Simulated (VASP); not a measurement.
# I (I4/mmm) in VASP: notebook

The runs below take I through electric field gradients, with PBEsol, PBE.

All numbers are computed with VASP 6.6.1; they aren't measurements. Logs are shortened: lines on timing, memory, paths and dates and some standing lists are left out, and cuts for length are marked.

## 1. The cell of the first run

The structure is tetragonal, space group I4/mmm (No. 139). The conventional cell has a = 3.191 Å, b = 3.191 Å, c = 8.414 Å, α = 90.00°, β = 90.00°, γ = 90.00°. I (site symmetry 4/mmm) has 4 I at 3.19 Å within 4.2 Å.

## 2. Electric field gradients, PBEsol (42.84 Å³/atom)

Contents of INCAR:

```
SYSTEM = I
PREC     = Accurate       ! precision mode
ENCUT    = 520            ! plane-wave cutoff, eV
EDIFF    = 1E-8           ! SCF threshold, eV
ISMEAR   = -1             ! smearing method
SIGMA    = 0.08           ! smearing width, eV
LREAL    = .FALSE.        ! projectors in reciprocal space
LASPH    = .TRUE.         ! aspherical terms in the spheres
NELM     = 60             ! most SCF steps
ALGO     = Normal         ! electronic algorithm
ISIF     = 2              ! what is computed and relaxed
LWAVE    = .FALSE.        ! write WAVECAR
LCHARG   = .FALSE.        ! write CHGCAR
GGA      = PS             ! functional
LEFG     = .TRUE.       
NBANDS   = 10             ! bands
```

Contents of KPOINTS:

```
regular mesh
0
G
  18 18 18
  0 0 0
```

Contents of POSCAR:

```
I
1.0
   -1.5955958068      1.5955958068      4.2071683937
    1.5955958068     -1.5955958068      4.2071683937
    1.5955958068      1.5955958068     -4.2071683937
I
1
Direct
    0.0000000000      0.0000000000      0.0000000000
```

Potentials or basis: VASP PAW PBE potentials, release 64 (I).

On the command line:

```bash
> cat potpaw_PBE.64/I/POTCAR > POTCAR
> mpirun -np 1 vasp_std > vasp.out
```

OUTCAR:

```text
SYSTEM = I
   PREC = Accurate
   ENCUT = 520
   EDIFF = 1E-8
   ISMEAR = -1
   LREAL = .FALSE.
   LASPH = .TRUE.
   NELM = 60
   ISIF = 2
   GGA = PS

 ion  position               nearest neighbor table
   1  0.000  0.000  0.000-

  LATTYP: Found a body centered tetragonal cell.
 ALAT       =     3.1911916136
 C/A-ratio  =     2.6367381863

  Lattice vectors:

 A1 = (  -1.5955958068,   1.5955958068,   4.2071683937)
 A2 = (   1.5955958068,  -1.5955958068,   4.2071683937)
 A3 = (   1.5955958068,   1.5955958068,  -4.2071683937)

Analysis of symmetry for initial positions (statically):
=====================================================================
 Subroutine PRICEL returns:
 Original cell was already a primitive cell.

 Routine SETGRP: Setting up the symmetry group for a
 body centered tetragonal supercell.

 Subroutine GETGRP returns: Found 16 space group operations
 (whereof 16 operations were pure point group operations)
 out of a pool of 16 trial point group operations.

The static configuration has the point symmetry D_4h.

Analysis of symmetry for dynamics (positions and initial velocities):
=====================================================================
 Subroutine PRICEL returns:
 Original cell was already a primitive cell.

 Routine SETGRP: Setting up the symmetry group for a
 body centered tetragonal supercell.

 Subroutine GETGRP returns: Found 16 space group operations
 (whereof 16 operations were pure point group operations)
 out of a pool of 16 trial point group operations.

The dynamic configuration has the point symmetry D_4h.

 Subroutine INISYM returns: Found 16 space group operations
 (whereof 16 operations are pure point group operations),
 and found     1 'primitive' translations

----------------------------------------------------------------------------------------

                                     Primitive cell

  volume of cell :      42.8446

  direct lattice vectors                    reciprocal lattice vectors
[... 120 lines left out ...]
   NGX = 17   NGY = 17   NGZ = 17

 number of electron       7.0000000 magnetization

 Free energy of the ion-electron system (eV)
  ---------------------------------------------------
  ext. energy  EPLUGINS =         0.00000000
  ---------------------------------------------------
  free energy    TOTEN  =        -1.67181726 eV

  energy without entropy =       -1.65957913  energy(sigma->0) =       -1.66569819

 E-fermi :   2.9106     XC(G=0):  -8.1118

 val. band max:        2.8982979685   @ k =  -0.2778  -0.3333   0.1667
 cond. band min:       2.9194094501   @ k =  -0.2222  -0.2778   0.1111
 fundamental gap:      0.0211114816
 Fermi energy:         2.9105975646

 k-point     1 :       0.0000    0.0000    0.0000
  band No.  band energies     occupation
      1     -11.0322      2.00000
      2       0.5445      2.00000
      3       3.8870      0.00001
      4       3.8870      0.00001
      5       6.9388      0.00000
      6      10.2484      0.00000
      7      10.9563      0.00000
      8      15.4227      0.00000
      9      15.5668      0.00000
     10      15.5668      0.00000
[... 287 lines left out ...]
 k-point    24 :      -0.2222    0.0556    0.0000
  band No.  band energies     occupation
      1     -10.5015      2.00000
      2       0.6522      2.00000
      3       0.8886      2.00000
      4       3.9365      0.00001
      5       7.9362      0.00000
      6      10.8623      0.00000
      7      11.4809      0.00000
      8      14.8565      0.00000
      9      15.0367      0.00000
     10      16.6280      0.00000

 [... further k-points ...]

------------------------ aborting loop because EDIFF is reached ----------------------------------------

  FORCE on cell =-STRESS in cart. coord.  units (eV):
  Direction    XX          YY          ZZ          XY          YZ          ZX
  --------------------------------------------------------------------------------------
  -------------------------------------------------------------------------------------
  Total       -0.1302067     -0.1302067     -0.1452521      0.0000000      0.0000000      0.0000000
  in kB       -4.8690935     -4.8690935     -5.4317179      0.0000000      0.0000000      0.0000000
  external PRESSURE =      -5.0566349 kB  Pullay stress =       0.0000000 kB

 VOLUME and BASIS-vectors are now :
 -----------------------------------------------------------------------------
  energy-cutoff  :      520.00
  volume of cell :       42.84
      direct lattice vectors                 reciprocal lattice vectors
    -1.595595807  1.595595807  4.207168394     0.000000000  0.313362568  0.118844779
     1.595595807 -1.595595807  4.207168394     0.313362568  0.000000000  0.118844779
     1.595595807  1.595595807 -4.207168394     0.313362568  0.313362568  0.000000000

 POSITION                                       TOTAL-FORCE (eV/Angst)
 -----------------------------------------------------------------------------------
      0.00000      0.00000      0.00000         0.000000      0.000000      0.000000
 -----------------------------------------------------------------------------------
    total drift:                                0.000000      0.000000     -0.000000

  FREE ENERGIE OF THE ION-ELECTRON SYSTEM (eV)
  ---------------------------------------------------
  free  energy   TOTEN  =        -1.6718172554 eV

  energy  without entropy=       -1.6595791328  energy(sigma->0) =       -1.66569819

 Electric field gradients (V/A^2)
---------------------------------------------------------------------
 ion       V_xx      V_yy      V_zz      V_xy      V_xz      V_yz
---------------------------------------------------------------------
   1     389.285   389.285  -778.570     0.000    -0.000    -0.000
---------------------------------------------------------------------

 Electric field gradients after diagonalization (V/A^2)
 (convention: |V_zz| > |V_xx| > |V_yy|)
----------------------------------------------------------------------
 ion       V_xx      V_yy      V_zz     asymmetry (V_yy - V_xx)/ V_zz
----------------------------------------------------------------------
   1     389.285   389.285  -778.570       0.000
----------------------------------------------------------------------

           NMR quadrupolar parameters

 Cq : quadrupolar parameter    Cq=e*Q*V_zz/h
 eta: asymmetry parameters     (V_yy - V_xx)/ V_zz
 Q  : nuclear electric quadrupole moment in mb (millibarn)
----------------------------------------------------------------------
 ion       Cq(MHz)       eta       Q (mb)
----------------------------------------------------------------------
   1      -1.883       0.000       1.000
----------------------------------------------------------------------
```

Run time: 2.5 min. Hardware: 1 thread of AMD EPYC 9R45 (Zen 5), shared host; peak memory 0.31 GiB.

Results:

```
Free energy                             : -1.6718 eV
Pressure                                : -0.5 GPa
Band gap on the k mesh                  : zero (an odd number of electrons rules out a gap without spin polarisation)
Largest electric field gradient by atom : I -778.6 V/Å²
```

Levels at points of the mesh, in eV from the Fermi level:
| k point | band 1 | band 2 | band 3 | band 4 | band 5 | band 6 | band 7 | band 8 | band 9 |
| --- | --- | --- | --- | --- | --- | --- | --- | --- | --- |
| (0.00, 0.00, 0.00) | -13.94 | -2.37 | 0.98 | 0.98 | 4.03 | 7.34 | 8.05 | 12.51 | 12.66 |
| (0.50, 0.00, 0.00) | -12.46 | -5.34 | -1.75 | 1.97 | 4.68 | 9.49 | 9.80 | 11.01 | 11.79 |
| (0.50, 0.50, 0.00) | -11.02 | -4.12 | -3.95 | -0.51 | 3.76 | 6.37 | 9.24 | 10.15 | 11.23 |
| (0.50, 0.50, 0.50) | -13.80 | -3.90 | 0.86 | 0.86 | 7.02 | 7.46 | 9.35 | 12.59 | 14.85 |

Electric field gradients, principal values (V/Å²):
| atom | least | middle | greatest (by size) |
| --- | --- | --- | --- |
| 1 I | 389.285 | 389.285 | -778.570 |

Caveat: without QUAD_EFG the Cq values of the log hold for a quadrupole moment of 1 mb, not for the nuclei; the PAW data sets were made with another functional, which shifts forces and pressure a little; spin-orbit coupling is left out, which moves the levels of the heavy elements; an odd number of electrons without spin polarisation forces a metal; a magnetic or distorted state may lie lower.

## 3. Electric field gradients, PBE (42.84 Å³/atom)

Contents of INCAR:

```
  PREC = Accurate
  ENCUT = 520
  EDIFF = 1E-8
  ISMEAR = -1
  SIGMA = 0.08
  LREAL = F
  LASPH = T
  NELM = 80
  ALGO = Normal
  ISIF = 2
  LWAVE = F
  LCHARG = F
  GGA = PE
  LEFG = T
  NBANDS = 10
```

Contents of KPOINTS:

```
regular mesh
0
Gamma
  18 18 18
```

POSCAR is that of step 2.

Potentials or basis: VASP PAW PBE potentials, release 64 (I).

On the command line:

```bash
> cat potpaw_PBE.64/I/POTCAR > POTCAR
> mpirun -np 1 vasp_std > vasp.out
```

OUTCAR:

```text
PREC = Accurate
   ENCUT = 520
   EDIFF = 1E-8
   ISMEAR = -1
   LREAL = F
   LASPH = T
   NELM = 80
   ISIF = 2
   GGA = PE

 ion  position               nearest neighbor table
   1  0.000  0.000  0.000-

  LATTYP: Found a body centered tetragonal cell.
 ALAT       =     3.1911916136
 C/A-ratio  =     2.6367381863

  Lattice vectors:

 A1 = (  -1.5955958068,   1.5955958068,   4.2071683937)
 A2 = (   1.5955958068,  -1.5955958068,   4.2071683937)
 A3 = (   1.5955958068,   1.5955958068,  -4.2071683937)

[... 515 lines left out ...]
    total drift:                               -0.000000      0.000000      0.000000

  FREE ENERGIE OF THE ION-ELECTRON SYSTEM (eV)
  ---------------------------------------------------
  free  energy   TOTEN  =        -1.4143607851 eV

  energy  without entropy=       -1.4021262822  energy(sigma->0) =       -1.40824353

 Electric field gradients (V/A^2)
---------------------------------------------------------------------
 ion       V_xx      V_yy      V_zz      V_xy      V_xz      V_yz
---------------------------------------------------------------------
   1     390.081   390.081  -780.163     0.000    -0.000    -0.000
---------------------------------------------------------------------

 Electric field gradients after diagonalization (V/A^2)
 (convention: |V_zz| > |V_xx| > |V_yy|)
----------------------------------------------------------------------
 ion       V_xx      V_yy      V_zz     asymmetry (V_yy - V_xx)/ V_zz
----------------------------------------------------------------------
   1     390.081   390.081  -780.163       0.000
----------------------------------------------------------------------

           NMR quadrupolar parameters

 Cq : quadrupolar parameter    Cq=e*Q*V_zz/h
 eta: asymmetry parameters     (V_yy - V_xx)/ V_zz
 Q  : nuclear electric quadrupole moment in mb (millibarn)
----------------------------------------------------------------------
 ion       Cq(MHz)       eta       Q (mb)
----------------------------------------------------------------------
   1      -1.886       0.000       1.000
----------------------------------------------------------------------
```

OSZICAR:

```text
N       E                     dE             d eps       ncg     rms          rms(c)
DAV:   1     0.212963213708E+02    0.21296E+02   -0.23957E+03  9608   0.488E+02
DAV:   2    -0.416452161451E+00   -0.21713E+02   -0.20852E+02 12318   0.821E+01
DAV:   3    -0.143070256765E+01   -0.10143E+01   -0.10059E+01 11932   0.182E+01
DAV:   4    -0.144167205776E+01   -0.10969E-01   -0.10968E-01 12212   0.232E+00
DAV:   5    -0.144184166085E+01   -0.16960E-03   -0.16960E-03 12292   0.266E-01    0.535E+00
DAV:   6    -0.142202804921E+01    0.19814E-01   -0.16620E-02 10752   0.607E-01    0.331E+00
DAV:   7    -0.141442767572E+01    0.76004E-02   -0.35361E-02 10608   0.910E-01    0.109E-01
DAV:   8    -0.141435070270E+01    0.76973E-04   -0.16660E-03 10520   0.245E-01    0.277E-02
DAV:   9    -0.141435652228E+01   -0.58196E-05   -0.23345E-05 12700   0.356E-02    0.129E-02
DAV:  10    -0.141436029150E+01   -0.37692E-05   -0.50904E-06 10716   0.130E-02    0.234E-03
DAV:  11    -0.141436072160E+01   -0.43010E-06   -0.41934E-07 11500   0.376E-03    0.192E-03
DAV:  12    -0.141436076975E+01   -0.48156E-07   -0.13846E-07 10796   0.203E-03    0.833E-04
DAV:  13    -0.141436078226E+01   -0.12501E-07   -0.61594E-09 10886   0.435E-04    0.155E-04
DAV:  14    -0.141436078509E+01   -0.28349E-08   -0.12115E-09  5896   0.213E-04
   1 F= -.14143608E+01 E0= -.14082435E+01  d E =-.122345E-01
```

Wall time 88 s (1 thread of Intel Xeon 6975P-C (Granite Rapids), shared host); peak memory 0.34 GiB.

Results:

```
Free energy                             : -1.4144 eV
Pressure                                : 1.1 GPa
Band gap on the k mesh                  : zero (an odd number of electrons rules out a gap without spin polarisation)
Largest electric field gradient by atom : I -780.2 V/Å²
```

Levels at points of the mesh, in eV from the Fermi level:
| k point | band 2 | band 3 | band 4 | band 5 | band 6 | band 7 |
| --- | --- | --- | --- | --- | --- | --- |
| (0.00, 0.00, 0.00) | -2.38 | 0.97 | 0.97 | 4.16 | 7.34 | 8.14 |
| (0.50, 0.00, 0.00) | -5.32 | -1.77 | 1.96 | 4.78 | 9.49 | 9.95 |
| (0.50, 0.50, 0.00) | -4.12 | -3.95 | -0.54 | 3.87 | 6.44 | 9.24 |
| (0.50, 0.50, 0.50) | -3.88 | 0.85 | 0.85 | 7.03 | 7.57 | 9.50 |

Electric field gradients, principal values (V/Å²):
```csv
atom,least,middle,greatest (by size)
1 I,390.081,390.081,-780.163
```

Caveat: without QUAD_EFG the Cq values of the log hold for a quadrupole moment of 1 mb, not for the nuclei; spin-orbit coupling is left out, which moves the levels of the heavy elements; an odd number of electrons without spin polarisation forces a metal; a magnetic or distorted state may lie lower.

## 4. Electric field gradients, PBEsol

This run uses another cell than the first one, of 44.63 Å³/atom.

Contents of INCAR:

```
ALGO = Normal ; EDIFF = 1E-8
ENCUT = 520 ; GGA = PS
ISIF = 2 ; ISMEAR = -1
LASPH = T ; LCHARG = F
LEFG = T ; LREAL = F
LWAVE = F ; NBANDS = 10
NELM = 80 ; PREC = Accurate
SIGMA = 0.08
```

Contents of KPOINTS:

```
k-points
0
Gamma
  18 18 18
```

Contents of POSCAR:

```
I
1.0
   -1.6174560000      1.6174560000      4.2648080000
    1.6174560000     -1.6174560000      4.2648080000
    1.6174560000      1.6174560000     -4.2648080000
I
1
Direct
    0.0000000000      0.0000000000      0.0000000000
```

Potentials or basis: VASP PAW PBE potentials, release 64 (I).

On the command line:

```bash
> cat potpaw_PBE.64/I/POTCAR > POTCAR
> mpirun -np 1 vasp_std > vasp.out
```

OUTCAR:

```text
EDIFF = 1E-8
   ENCUT = 520
   GGA = PS
   ISIF = 2
   ISMEAR = -1
   LASPH = T
   LREAL = F
   NELM = 80
   PREC = Accurate

 ion  position               nearest neighbor table
   1  0.000  0.000  0.000-

  LATTYP: Found a body centered tetragonal cell.
 ALAT       =     3.2349120000
 C/A-ratio  =     2.6367381864

  Lattice vectors:

 A1 = (  -1.6174560000,   1.6174560000,   4.2648080000)
[... 517 lines left out ...]
 -----------------------------------------------------------------------------------
    total drift:                               -0.000000      0.000000      0.000000

  FREE ENERGIE OF THE ION-ELECTRON SYSTEM (eV)
  ---------------------------------------------------
  free  energy   TOTEN  =        -1.6609406755 eV

  energy  without entropy=       -1.6482181743  energy(sigma->0) =       -1.65457942

 Electric field gradients (V/A^2)
---------------------------------------------------------------------
 ion       V_xx      V_yy      V_zz      V_xy      V_xz      V_yz
---------------------------------------------------------------------
   1     396.090   396.090  -792.180    -0.000    -0.000    -0.000
---------------------------------------------------------------------

 Electric field gradients after diagonalization (V/A^2)
 (convention: |V_zz| > |V_xx| > |V_yy|)
----------------------------------------------------------------------
 ion       V_xx      V_yy      V_zz     asymmetry (V_yy - V_xx)/ V_zz
----------------------------------------------------------------------
   1     396.090   396.090  -792.180       0.000
----------------------------------------------------------------------

           NMR quadrupolar parameters

 Cq : quadrupolar parameter    Cq=e*Q*V_zz/h
 eta: asymmetry parameters     (V_yy - V_xx)/ V_zz
 Q  : nuclear electric quadrupole moment in mb (millibarn)
----------------------------------------------------------------------
 ion       Cq(MHz)       eta       Q (mb)
----------------------------------------------------------------------
   1      -1.915       0.000       1.000
----------------------------------------------------------------------
```

Wall time 86 s (1 thread of Intel Xeon 6975P-C (Granite Rapids), shared host); peak memory 0.35 GiB.

Results:

```yaml
Free_energy: -1.6609 eV
Pressure: -1.4 GPa
Band_gap_on_the_k_mesh: zero (an odd number of electrons rules out a gap without spin polarisation)
Largest_electric_field_gradient_by_atom: I -792.2 V/Å²
```

Electric field gradients, principal values (V/Å²):
```
atom    least   middle  greatest (by size)
 1 I  396.090  396.090            -792.180
```

Caveat: without QUAD_EFG the Cq values of the log hold for a quadrupole moment of 1 mb, not for the nuclei; the PAW data sets were made with another functional, which shifts forces and pressure a little; spin-orbit coupling is left out, which moves the levels of the heavy elements; an odd number of electrons without spin polarisation forces a metal; a magnetic or distorted state may lie lower.

## 5. Overview

```csv
level,cell,gap on the mesh (eV),pressure (GPa)
PBEsol,"a = 4.774 Å, angles 140.9, 140.9, 56.4°, 1 atom",none,-0.5
PBE,"a = 4.774 Å, angles 140.9, 140.9, 56.4°, 1 atom",none,1.1
PBEsol,"a = 4.840 Å, angles 140.9, 140.9, 56.4°, 1 atom",none,-1.4
```

Alike in all rows: task electric field gradients; potentials or basis VASP PAW PBE potentials, release 64 (I); no spin polarisation; k mesh 18 × 18 × 18; cutoff (eV) 520; smearing fermi-dirac 0.08 eV.

Caveats: spin-orbit coupling is left out, which moves the levels of the heavy elements; an odd number of electrons without spin polarisation forces a metal; a magnetic or distorted state may lie lower; the PAW data sets were made with another functional, which shifts forces and pressure a little (at least some runs).

Absolute energies hang on the potentials; compare differences alone.

The gap in the log of VASP goes by the Fermi energy; the results here count the filled bands.